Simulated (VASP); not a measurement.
# Co (Fd-3m) in VASP: notebook, part 2 of 2

VASP 6.6.1. Earlier steps stand in the parts before.

### Step 3. Single point, LDA (volume scaled by 1.04)

INCAR

```
SYSTEM = Co
ALGO = Normal ; EDIFF = 1E-7
ENCUT = 520 ; GGA = CA
ISIF = 2 ; ISMEAR = -1
LASPH = .True. ; LCHARG = .False.
LREAL = .False. ; LWAVE = .False.
NBANDS = 16 ; NELM = 60
PREC = Accurate ; SIGMA = 0.1
```

KPOINTS

```
k-points
0
Gamma
  13 13 13
  0 0 0
```

POSCAR

```
Co
1.0
    0.0000000000      2.4284760618      2.4284760618
    2.4284760618      0.0000000000      2.4284760618
    2.4284760618      2.4284760618      0.0000000000
Co
2
Direct
    0.1250000000      0.1250000000      0.1250000000
    0.8750000000      0.8750000000      0.8750000000
```

Potentials or basis: VASP PAW LDA potentials, release 64 (Co).

The run is started by

```sh
cat potpaw_LDA.64/Co/POTCAR > POTCAR
mpirun -np 1 vasp_std > vasp.out
```

OUTCAR:

```text
SYSTEM = Co
   EDIFF = 1E-7
   ENCUT = 520
   GGA = CA
   ISIF = 2
   ISMEAR = -1
   LASPH = .True.
   LREAL = .False.
   NELM = 60
   PREC = Accurate

 ion  position               nearest neighbor table
   1  0.125  0.125  0.125-   2 2.10   2 2.10   2 2.10   2 2.10
   2  0.875  0.875  0.875-   1 2.10   1 2.10   1 2.10   1 2.10

  LATTYP: Found a face centered cubic cell.
 ALAT       =     4.8569521236

  Lattice vectors:

 A1 = (   0.0000000000,   2.4284760618,   2.4284760618)
 A2 = (   2.4284760618,   0.0000000000,   2.4284760618)
 A3 = (   2.4284760618,   2.4284760618,   0.0000000000)

Analysis of symmetry for initial positions (statically):
=====================================================================
 Subroutine PRICEL returns:
 Original cell was already a primitive cell.

 Routine SETGRP: Setting up the symmetry group for a
 face centered cubic supercell.

 Subroutine GETGRP returns: Found 48 space group operations
 (whereof 12 operations were pure point group operations)
 out of a pool of 48 trial point group operations.

The static configuration has the point symmetry D_3d.
 The point group associated with its full space group is O_h .

[... 161 lines left out ...]
 E-fermi :   6.4503     XC(G=0): -11.8736

 val. band max:        6.4469134155   @ k =   0.4615   0.3077   0.0000
 cond. band min:       6.4644416240   @ k =   0.4615   0.3846   0.0769
 fundamental gap:      0.0175282085
 Fermi energy:         6.4503139554

 k-point     1 :       0.0000    0.0000    0.0000
  band No.  band energies     occupation
      1      -0.5992      2.00000
      2       3.2723      2.00000
      3       3.2723      2.00000
      4       3.4542      2.00000
      5       3.4542      2.00000
      6       3.4542      2.00000
[... 433 lines left out ...]
      3       3.4267      2.00000
      4       3.4765      2.00000
      5       3.7150      2.00000
      6       4.0196      2.00000
[... 8 lines left out ...]
     15      18.0732      0.00000
     16      22.8944      0.00000

 [... further k-points ...]

------------------------ aborting loop because EDIFF is reached ----------------------------------------

  FORCE on cell =-STRESS in cart. coord.  units (eV):
  Direction    XX          YY          ZZ          XY          YZ          ZX
  --------------------------------------------------------------------------------------
  -------------------------------------------------------------------------------------
  Total       -1.2894420     -1.2894420     -1.2894420      0.0000000      0.0000000      0.0000000
  in kB      -72.1241865    -72.1241865    -72.1241865      0.0000000      0.0000000      0.0000000
  external PRESSURE =     -72.1241865 kB  Pullay stress =       0.0000000 kB

 VOLUME and BASIS-vectors are now :
 -----------------------------------------------------------------------------
  energy-cutoff  :      520.00
  volume of cell :       28.64
      direct lattice vectors                 reciprocal lattice vectors
     0.000000000  2.428476062  2.428476062    -0.205890438  0.205890438  0.205890438
     2.428476062  0.000000000  2.428476062     0.205890438 -0.205890438  0.205890438
     2.428476062  2.428476062  0.000000000     0.205890438  0.205890438 -0.205890438

 POSITION                                       TOTAL-FORCE (eV/Angst)
 -----------------------------------------------------------------------------------
      0.60712      0.60712      0.60712        -0.000000     -0.000000     -0.000000
      4.24983      4.24983      4.24983         0.000000      0.000000      0.000000
 -----------------------------------------------------------------------------------
    total drift:                                0.000000      0.000000     -0.000000

  FREE ENERGIE OF THE ION-ELECTRON SYSTEM (eV)
  ---------------------------------------------------
  free  energy   TOTEN  =       -13.5998648859 eV

  energy  without entropy=      -13.4638266425  energy(sigma->0) =      -13.53184576
```

Wall time 41 s (1 thread of AMD EPYC 7R43 (Zen 3), shared host); peak memory 0.13 GiB.

What came out:

```
Free energy            : -13.5999 eV
Pressure               : -7.2 GPa
Band gap on the k mesh : zero (band 9 reaches 6.92 eV, above the bottom of band 10 at 6.05 eV)
```

Caveat: the cell differs from its parent crystal (volume scaled by 1.04); the run has no spin polarisation.

### Step 4. Single point, LDA (volume scaled by 1.08)

INCAR

```
PREC = Accurate
ENCUT = 520
EDIFF = 1E-6
ISMEAR = -1
SIGMA = 0.1
LREAL = F
LASPH = T
NELM = 80
ALGO = Normal
ISIF = 2
LWAVE = F
LCHARG = F
NBANDS = 16
```

KPOINTS

```
regular mesh
0
Gamma
  13 13 13
```

POSCAR

```
Co
1.0
    0.0000000000      2.4592195288      2.4592195288
    2.4592195288      0.0000000000      2.4592195288
    2.4592195288      2.4592195288      0.0000000000
Co
2
Direct
    0.1250000000      0.1250000000      0.1250000000
    0.8750000000      0.8750000000      0.8750000000
```

The run is started by

```sh
cat potpaw_LDA.64/Co/POTCAR > POTCAR
mpirun -np 1 vasp_std > vasp.out
```

It took 40 s on 1 thread of AMD EPYC 7R43 (Zen 3), shared host; peak memory 0.12 GiB.

The run converged. Its results:

* Free energy: -13.5347 eV
* Pressure: -11.6 GPa
* Band gap on the k mesh: zero (band 9 reaches 6.44 eV, above the bottom of band 10 at 5.62 eV)

Levels at points of the mesh, in eV from the Fermi level:
```csv
k point,band 5,band 6,band 7,band 8,band 9,band 10,band 11,band 12,band 13,band 14
"(0.00, 0.00, 0.00)",-2.86,-2.86,-1.05,-1.05,-1.05,0.31,0.31,13.30,13.30,13.30
```

Caveat: the cell differs from its parent crystal (volume scaled by 1.08); the run has no spin polarisation. Spin polarisation is off, so any magnetic state and its effect on volume and gap are missing.

### Step 5. Single point, LDA (volume scaled by 1.12)

INCAR

```
ALGO = Normal
EDIFF = 1E-7
ENCUT = 520
GGA = CA
ISIF = 2
ISMEAR = -1
LASPH = True
LCHARG = False
LREAL = False
LWAVE = False
NBANDS = 16
NELM = 100
PREC = Accurate
SIGMA = 0.1
```

KPOINTS

```
k-points
0
Gamma
  13 13 13
```

POSCAR

```
Co
1.0
    0.0000000000      2.4892129669      2.4892129669
    2.4892129669      0.0000000000      2.4892129669
    2.4892129669      2.4892129669      0.0000000000
Co
2
Direct
    0.1250000000      0.1250000000      0.1250000000
    0.8750000000      0.8750000000      0.8750000000
```

The run is started by

```sh
cat potpaw_LDA.64/Co/POTCAR > POTCAR
mpirun -np 1 vasp_std > vasp.out
```

Run time: 41 s. Hardware: 1 thread of AMD EPYC 7R43 (Zen 3), shared host; peak memory 0.13 GiB.

It converged, with:

```
Free energy            : -13.4428 eV
Pressure               : -15.0 GPa
Band gap on the k mesh : zero (band 9 reaches 6.01 eV, above the bottom of band 10 at 5.23 eV)
```

Levels at points of the mesh, in eV from the Fermi level:
| k point | band 5 | band 6 | band 7 | band 8 | band 9 | band 10 | band 11 | band 12 | band 13 | band 14 |
| --- | --- | --- | --- | --- | --- | --- | --- | --- | --- | --- |
| (0.00, 0.00, 0.00) | -2.73 | -2.73 | -1.00 | -1.00 | -1.00 | 0.29 | 0.29 | 12.94 | 12.94 | 12.94 |

Caveat: the cell differs from its parent crystal (volume scaled by 1.12); the run has no spin polarisation. Spin polarisation is off, so any magnetic state and its effect on volume and gap are missing.

### Step 6. Relaxation of cell and atoms, LDA

This run uses another cell than the first one, of 14.95 Å³/atom, 1.086 times its volume.

INCAR

```
SYSTEM = Co
ALGO     = Normal         ! electronic algorithm
EDIFF    = 1E-6           ! SCF threshold, eV
EDIFFG   = -0.01          ! ionic threshold
ENCUT    = 600            ! plane-wave cutoff, eV
GGA      = CA             ! functional
IBRION   = 2              ! ionic algorithm
ISIF     = 3              ! what is computed and relaxed
ISMEAR   = -1             ! smearing method
LASPH    = .TRUE.         ! aspherical terms in the spheres
LCHARG   = .FALSE.        ! write CHGCAR
LREAL    = .FALSE.        ! projectors in reciprocal space
LWAVE    = .FALSE.        ! write WAVECAR
NELM     = 60             ! most SCF steps
NSW      = 80             ! ionic steps
PREC     = Accurate       ! precision mode
SIGMA    = 0.1            ! smearing width, eV
```

KPOINTS

```
k-points
0
G
  11 11 11
  0 0 0
```

POSCAR

```
Co
1.0
    0.0000000000      2.4634331982      2.4634331982
    2.4634331982      0.0000000000      2.4634331982
    2.4634331982      2.4634331982      0.0000000000
Co
2
Direct
    0.1250000000      0.1250000000      0.1250000000
    0.8750000000      0.8750000000      0.8750000000
```

Potentials or basis: VASP PAW LDA potentials, release 64 (Co).

The run is started by

```sh
cat potpaw_LDA.64/Co/POTCAR > POTCAR
mpirun -np 1 vasp_std > vasp.out
```

Wall time 53 s (1 thread of AMD EPYC 7R43 (Zen 3), shared host); peak memory 0.13 GiB.

The run converged. Its results:

* Free energy: -13.6345 eV
* Relaxed volume: 13.63 Å³/atom
* Relaxed cell: a = 3.378 Å, b = 3.378 Å, c = 3.378 Å, α = 60.00°, β = 60.00°, γ = 60.00°
* Space group after relaxing (to 0.05 Å): Fd-3m (No. 227)
* Energy gained by relaxing: 55.3 meV/atom
* Ionic steps: 3
* Pressure after relaxing: -0.1 GPa
* Band gap on the k mesh: zero (band 9 reaches 7.57 eV, above the bottom of band 10 at 6.80 eV)

The path:
```
step  energy change (eV)  largest force (eV/Å)  pressure (GPa)  volume (Å³)
   1              0.0000                0.0000          -12.15        29.90
   2             -0.0283                0.0000           14.40        25.26
   3             -0.1106                0.0000           -0.08        27.25
```

Final structure:
```yaml
crystal:
  lattice:
    - [0.00000, 2.38848, 2.38848]
    - [2.38848, 0.00000, 2.38848]
    - [2.38848, 2.38848, 0.00000]
  atoms:
    - { symbol: Co, position: [0.12500, 0.12500, 0.12500] }
    - { symbol: Co, position: [0.87500, 0.87500, 0.87500] }
```

Levels at points of the mesh, in eV from the Fermi level:
| k point | band 6 | band 7 | band 8 | band 9 | band 10 | band 11 | band 12 | band 13 |
| --- | --- | --- | --- | --- | --- | --- | --- | --- |
| (0.00, 0.00, 0.00) | -3.19 | -1.19 | -1.19 | -1.19 | 0.35 | 0.35 | 14.18 | 14.18 |

Caveat: the run has no spin polarisation.

### Step 7. The runs side by side

| task | cell | k mesh | cutoff (eV) | gap on the mesh (eV) | pressure (GPa) |
| --- | --- | --- | --- | --- | --- |
| single point | a = 3.390 Å, angles 60.0°, 2 atoms | 13 × 13 × 13 | 520 | none | -1.8 |
| single point | a = 3.434 Å, angles 60.0°, 2 atoms | 13 × 13 × 13 | 520 | none | -7.2 |
| single point | a = 3.478 Å, angles 60.0°, 2 atoms | 13 × 13 × 13 | 520 | none | -11.6 |
| single point | a = 3.520 Å, angles 60.0°, 2 atoms | 13 × 13 × 13 | 520 | none | -15.0 |
| relaxation of cell and atoms | relaxed from a = 3.484 Å, angles 60.0°, 2 atoms | 11 × 11 × 11 | 600 | none | -0.1 |

Alike in all rows: level LDA; potentials or basis VASP PAW LDA potentials, release 64 (Co); no spin polarisation; smearing fermi-dirac 0.1 eV.

Caveats: the run has no spin polarisation.

Absolute energies hang on the potentials; compare differences alone.
